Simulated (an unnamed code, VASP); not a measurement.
## One calculation of Ga3Se, two programs

```
Ga Se
1.0
     4.32361    0.00000    0.00000
     0.00000    4.75597    0.00000
     0.00000    0.00000    4.32361
Ga Se
3 1
Cartesian
  0.0000 2.3780 2.1618
  2.1618 0.0000 2.1618
  2.1618 2.3780 0.0000
  0.0000 0.0000 0.0000
```

Change from the starting cell: strain +0.1000 x Voigt [0, 1, 0, 0, 0, 0], atoms carried along.

Alike in both runs: task single point; functional PBE; dispersion D3(BJ); k mesh 12 × 12 × 12; occupations gaussian, width 0.15 eV; no spin polarisation.

|  | VASP | unnamed code |
| --- | --- | --- |
| version | VASP 6.6.1 | unnamed code |
| potentials or method | VASP PAW PBE potentials, release 64 (Ga_d, Se) | scalar-relativistic, plane waves, PAW |
| plane-wave cutoff (eV) | 520 | 420 |
| valence electrons in the cell | 45 | 55 |

The unnamed code gave:

```
gap on the k mesh at the Fermi level (eV)                     : none
pressure (GPa)                                                : -3.5
traceless stress, the component that is largest in VASP (GPa) : -0.52
```

**Question.** What did VASP give for the same quantities?

**Answer.** gap on the k mesh at the Fermi level (eV): none; pressure (GPa): -3.5; traceless stress, the component that is largest in VASP (GPa): -0.53.

A gap of «none» marks a metal or a gap that the smearing closes. VASP's potentials hold 45 valence electrons a cell and the unnamed code's 55, so a difference there can come from the potentials and not from the codes.

How long it took:

- unnamed code: 32 s of wall time on 1 thread of an Arm Neoverse V2, started by `dft run input.yaml --threads 1 --pin off --max-ram 2560MiB --backend cpu --events-out ev --progress --plain --runs-dir out`.

Each run was timed once on a host shared with other jobs, which can slow it. A time includes anything else that the run computed. The unnamed code was a development build.
